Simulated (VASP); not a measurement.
A run of VASP 6.6.1 is set up as follows.

INCAR

```
SYSTEM = SiO2
PREC = Accurate
ENCUT = 600
EDIFF = 1E-6
ISMEAR = 0
SIGMA = 0.01
LREAL = .False.
LASPH = .True.
NELM = 120
ALGO = Normal
ISIF = 2
LWAVE = .False.
LCHARG = .False.
NBANDS = 44
GGA_COMPAT = .False.
```

KPOINTS

```
Automatic mesh
0
Gamma
  5 5 4
  0 0 0
```

File POSCAR:

```
SiO2
1.0
    4.7996864107      0.0000000000      0.0000000000
    0.0000000000      4.7996864107      0.0000000000
    0.0000000000      0.0000000000      6.5823941149
Si O
4 8
Direct
    0.3197826356      0.3197826356      0.0000000000
    0.1802173644      0.8197826356      0.2500000000
    0.6802173644      0.6802173644      0.5000000000
    0.8197826356      0.1802173644      0.7500000000
    0.2306118555      0.1431928505      0.1976903752
    0.3568071495      0.7306118555      0.4476903752
    0.7693881445      0.8568071495      0.6976903752
    0.6431928505      0.2693881445      0.9476903752
    0.7306118555      0.3568071495      0.5523096248
    0.8568071495      0.7693881445      0.3023096248
    0.2693881445      0.6431928505      0.0523096248
    0.1431928505      0.2306118555      0.8023096248
```

Potentials or basis: VASP PAW LDA potentials, release 64 (Si, O).

Command:

```sh
$ cat potpaw_LDA.64/Si/POTCAR potpaw_LDA.64/O/POTCAR > POTCAR
$ mpirun -np 1 vasp_std > vasp.out
```

(1) Predict the largest force.

(2) What does it give for the band gap on the k mesh?

Answers

(1) 0.035 eV/Å.

(2) 5.73 eV.

The LDA single point behind this (12 atoms in its input) took 2.5 min of wall time on one MPI rank of virtual AMD Turin. The host was shared with other jobs, which can slow a run.
